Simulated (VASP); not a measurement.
**SiO2: single point with LDA**

SiO2:

```
CELL_PARAMETERS angstrom
-2.38858 2.41461 3.76976
2.37049 -2.34789 3.71597
2.42111 2.38041 -3.72745
ATOMIC_POSITIONS crystal
Si 0.96925 0.99777 0.99925
Si 0.72661 0.28977 0.53905
O 0.95001 0.63833 0.84845
O 0.36643 0.23309 0.36250
O 0.73752 0.12181 0.13937
O 0.88227 0.01968 0.64493
```

* Program: VASP 6.6.1
* Task: single point
* Functional: LDA
* Potentials or basis: VASP PAW LDA potentials, release 64 (Si, O)
* Cutoff: 520 eV
* k mesh: 2 × 2 × 2
* Occupations: gaussian, width 0.02 eV
* Spin: no spin polarisation

The pressure is 5.5 GPa, the largest force is 8.165 eV/Å and the band gap on the k mesh is 5.42 eV, direct.

Forces in eV/Å, atoms in the order of the input:
```
Si   3.908 -0.738  4.334
Si  -7.928  1.946 -0.144
O   -0.364  2.690 -0.076
O    1.049 -4.017 -3.641
O    1.520  0.514 -0.171
O    1.816 -0.395 -0.303
```

Stress tensor (GPa, compression positive):
```
 8.10 -4.28 12.37
-4.28  2.82  5.00
12.37  5.00  5.70
```

Levels at points of the mesh, in eV from the valence-band top:
| k point | band 12 | band 13 | band 14 | band 15 | band 16 | band 17 | band 18 | band 19 | band 20 | band 21 |
| --- | --- | --- | --- | --- | --- | --- | --- | --- | --- | --- |
| (0.00, 0.00, 0.00) | -1.69 | -1.55 | -0.77 | -0.06 | 0.00 | 5.42 | 8.13 | 10.19 | 10.48 | 10.65 |
| (0.50, 0.00, 0.00) | -1.85 | -1.56 | -0.91 | -0.30 | -0.10 | 7.57 | 8.73 | 9.18 | 9.80 | 10.73 |
| (0.00, 0.50, 0.00) | -2.09 | -1.81 | -0.61 | -0.21 | -0.11 | 7.75 | 8.46 | 9.51 | 10.22 | 10.38 |
| (0.50, 0.50, 0.00) | -1.99 | -1.29 | -1.07 | -0.44 | -0.03 | 8.46 | 8.77 | 9.35 | 9.84 | 10.28 |
| (0.00, 0.00, 0.50) | -2.38 | -1.01 | -0.73 | -0.55 | -0.25 | 8.40 | 8.77 | 9.52 | 10.15 | 10.68 |
| (0.50, 0.00, 0.50) | -1.57 | -1.16 | -1.04 | -0.78 | -0.14 | 7.56 | 8.67 | 8.84 | 9.57 | 10.99 |
| (0.00, 0.50, 0.50) | -1.80 | -1.26 | -0.93 | -0.43 | -0.28 | 7.84 | 8.00 | 9.45 | 9.85 | 10.56 |
| (0.50, 0.50, 0.50) | -2.16 | -1.55 | -1.21 | -0.34 | -0.16 | 7.91 | 8.45 | 9.70 | 9.94 | 11.34 |

It took 18 s on 1 thread of Intel(R) Xeon(R) Platinum 8488C (Sapphire Rapids) (shared host), peak memory 0.15 GiB.

Caveat: the k points lie up to 0.92 Å⁻¹ apart; forces of over 1 eV/Å act on the atoms, so gaps and moduli don't describe the material at rest. A hybrid or GW would open this gap; LDA tends to underestimate it.
